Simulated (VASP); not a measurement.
The system is ZnO.

```
Zn O
1.0
     3.23735    0.00000    0.00000
    -1.61868    2.80363    0.00000
     0.00000    0.00000    5.22206
Zn O
2 2
Direct
  0.66667 0.33333 0.50059
  0.33333 0.66667 0.00059
  0.66667 0.33333 0.87972
  0.33333 0.66667 0.37972
```

| Quantity | Value |
| --- | --- |
| Program | VASP 6.6.1 |
| Task | relaxation of cell and atoms |
| Functional | PBE |
| Potentials or basis | VASP PAW PBE potentials, release 64 (Zn, O) |
| Cutoff | 600 eV |
| k mesh | 9 × 9 × 6 |
| Occupations | gaussian, width 0.02 eV |
| Spin | no spin polarisation |

At the start: pressure 6.5 GPa; volume 11.85 Å³/atom.

Task: Where does the relaxation end?

Result: Over 9 steps the energy falls by 10.6 meV/atom and the volume is 12.40 Å³/atom (+4.6 %); space group P6_3mc (No. 186, to 0.1 Å) before and after.

Step by step:
```csv
step,energy change (eV),largest force (eV/Å),pressure (GPa),volume (Å³)
1,0.0000,0.0020,6.47,47.40
2,-0.0318,0.0006,-2.78,50.75
3,-0.0422,0.0010,0.03,49.59
4,-0.0422,0.0010,-0.10,49.63
5,-0.0422,0.0012,0.04,49.58
6,-0.0422,0.0006,0.02,49.59
7,-0.0422,0.0004,0.01,49.60
8,-0.0422,0.0003,-0.02,49.60
9,-0.0422,0.0004,-0.01,49.60
```

Final structure:
```cif
data_structure
_symmetry_space_group_name_H-M 'P 1'
_symmetry_Int_Tables_number 1
_cell_length_a 3.2864
_cell_length_b 3.2864
_cell_length_c 5.3026
_cell_angle_alpha 90.000
_cell_angle_beta 90.000
_cell_angle_gamma 120.000
_cell_volume 49.60
loop_
_atom_site_label
_atom_site_type_symbol
_atom_site_fract_x
_atom_site_fract_y
_atom_site_fract_z
_atom_site_occupancy
Zn1 Zn 0.66667 0.33333 0.50057 1
Zn2 Zn 0.33333 0.66667 0.00057 1
O1 O 0.66667 0.33333 0.87974 1
O2 O 0.33333 0.66667 0.37974 1
```

The PBE cell relaxation behind this (4 atoms in its input) took 8.3 min on one MPI rank of Intel Xeon 8481C. Launch command: `mpirun -np 1 vasp_std > vasp.out`. The host was shared with other jobs.
